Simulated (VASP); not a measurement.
Wanted: the native input for a VASP 6.6.1 run.

```yaml
Task: single point
Functional: PBE
Potentials_or_basis: VASP PAW PBE potentials, release 64 (Al, B, P)
Cutoff: 520 eV
k_mesh: 6 × 6 × 2
Occupations: gaussian, width 0.1 eV
Spin: no spin polarisation
Dipole_correction: no
Further_INCAR_settings: ALGO = Normal; EDIFF = 1e-06; NBANDS = 21
```

The structure of Al2BP3 lies in POSCAR:

```
Al2BP3
1.0
    3.6010285800      0.0000000000      0.0000000000
   -1.8005142900      3.1185822300      0.0000000000
    0.0000000000      0.0000000000      8.8206825800
Al B P
2 1 3
Direct
    0.3333333300      0.6666666700      0.6666666700
    0.6666666700      0.3333333300      0.3333333300
    0.0000000000      0.0000000000      0.0000000000
    0.3333333300      0.6666666700      0.9166666700
    0.6666666700      0.3333333300      0.5833333300
    0.0000000000      0.0000000000      0.2500000000
```

The input as run:

INCAR

```
SYSTEM = Al2BP3
PREC = Accurate ; ENCUT = 520
EDIFF = 1E-6 ; ISMEAR = 0
SIGMA = 0.1 ; LREAL = .False.
LASPH = .True. ; NELM = 80
ALGO = Normal ; ISIF = 2
LWAVE = .False. ; LCHARG = .False.
GGA = PE ; NBANDS = 21
```

KPOINTS

```
regular mesh
0
Gamma
  6 6 2
  0 0 0
```

Potentials or basis: VASP PAW PBE potentials, release 64 (Al, B, P).

Command:

```sh
$ cat potpaw_PBE.64/Al/POTCAR potpaw_PBE.64/B/POTCAR potpaw_PBE.64/P/POTCAR > POTCAR
$ mpirun -np 1 vasp_std > vasp.out
```

Results of the run:

The pressure is 12.0 GPa. The largest force is 3.602 eV/Å. The band gap on the k mesh is 1.24 eV (least direct gap 2.28 eV).

Caveat: the cell stands under pressure; forces of over 1 eV/Å act on the atoms, so gaps and moduli don't describe the material at rest.

Run time: 19 s on 1 thread of Intel(R) Xeon(R) 6975P-C (Granite Rapids), on a shared host, peak memory 0.22 GiB.
